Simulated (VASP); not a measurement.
Input of a VASP 6.6.1 run:

File POSCAR:

```
SiC
1.0
    2.1740000000     -2.1740000000      0.0000000000
    2.1740000000      0.0000000000     -2.1740000000
    9.7830000000      7.6090000000      8.6960000000
Si C
6 6
Direct
    0.6354333333      0.6666666667      0.0624666667
   -0.4479000000      0.0000000000      0.8958000000
    0.2187666667      0.3333333333      0.2291333333
    0.3854333333      0.6666666667      0.5624666667
   -0.1979000000      0.0000000000      0.3958000000
   -0.0312333333      0.3333333333      0.7291333333
    0.4479333333      0.6666666667      0.4374666667
    0.8646000000      1.0000000000      0.2708000000
    0.0312666667      0.3333333333      0.6041333333
    0.1979333333      0.6666666667      0.9374666667
   -0.3854000000      0.0000000000      0.7708000000
    0.2812666667      0.3333333333      0.1041333333
```

INCAR.step1

```
SYSTEM = SiC
PREC = Accurate
ENCUT = 520
ISMEAR = 0
SIGMA = 0.05
LREAL = .FALSE.
LASPH = .TRUE.
NELM = 60
ISYM = 0
NBANDS = 36
GGA = PE
ALGO = Normal
EDIFF = 1E-4
LWAVE = .TRUE.
LCHARG = .FALSE.
```

INCAR.step2

```
SYSTEM = SiC
PREC = Accurate
ENCUT = 520
EDIFF = 1E-6
ISMEAR = 0
SIGMA = 0.05
LREAL = .FALSE.
LASPH = .TRUE.
NELM = 60
ALGO = Normal
ISIF = 2
LWAVE = .FALSE.
LCHARG = .TRUE.
METAGGA = R2SCAN
LMIXTAU = .TRUE.
LELF = .TRUE.
LVHAR = .TRUE.
ISYM = 0
NBANDS = 36
ISTART = 1
```

File KPOINTS:

```
Automatic mesh
0
G
  10 10 2
  0 0 0
```

Potentials or basis: VASP PAW PBE potentials, release 64 (Si, C).

Command:

```console
$ cat potpaw_PBE.64/Si/POTCAR potpaw_PBE.64/C/POTCAR > POTCAR
$ cp INCAR.step1 INCAR
$ mpirun -np 1 vasp_std > vasp.out
$ cp INCAR.step2 INCAR
$ mpirun -np 1 vasp_std > vasp.out
```

Estimate the band gap on the k mesh.

1.34 eV (least direct gap 2.14 eV).

What does it give for the largest force?

1.029 eV/Å.

Estimate the pressure.

-0.2 GPa.

Stress tensor (GPa, compression positive):
```
-3.48  2.45  2.24
 2.45 -3.48  2.24
 2.24  2.24  6.50
```

Caveat: the cell differs from its parent crystal (the part above a cut slid along it); the stress differs along the axes, from -3 to 6 GPa; the PAW data sets were made with another functional, which shifts forces and pressure a little. A k mesh can miss the band edges.

The r2SCAN single point behind this (12 atoms in its input) took 17 min (wall time) on one MPI rank of AMD EPYC 9R45 (Zen 5). The host was shared with other jobs.
